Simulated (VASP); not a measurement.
Input of a VASP 6.6.1 run:

INCAR

```
PREC = Accurate ; ENCUT = 520
EDIFF = 1E-6 ; ISMEAR = -1
SIGMA = 0.01 ; LREAL = F
LASPH = T ; NELM = 60
ALGO = Normal ; ISIF = 2
LWAVE = F ; LCHARG = F
GGA = PE ; NBANDS = 10
```

Contents of KPOINTS:

```
regular mesh
0
Gamma
  18 18 18
```

Contents of POSCAR:

```
F
1.0
   -1.3608131478      1.3608131478      1.3608131478
    1.3608131478     -1.3608131478      1.3608131478
    1.3608131478      1.3608131478     -1.3608131478
F
1
Direct
    0.0000000000      0.0000000000      0.0000000000
```

Potentials or basis: VASP PAW PBE potentials, release 64 (F).

Command:

```console
$ cat potpaw_PBE.64/F/POTCAR > POTCAR
$ mpirun -np 1 vasp_std > vasp.out
```

Task: Predict the band gap on the k mesh.

Result: Zero (an odd number of electrons rules out a gap without spin polarisation).

Task: What does it give for the pressure?

Result: -0.9 GPa.

Caveat: an odd number of electrons without spin polarisation forces a metal; a magnetic or distorted state may lie lower.

Cost: the PBE single point behind this took 21 s on one MPI rank of Intel Xeon 8259CL. The host was shared with other jobs.
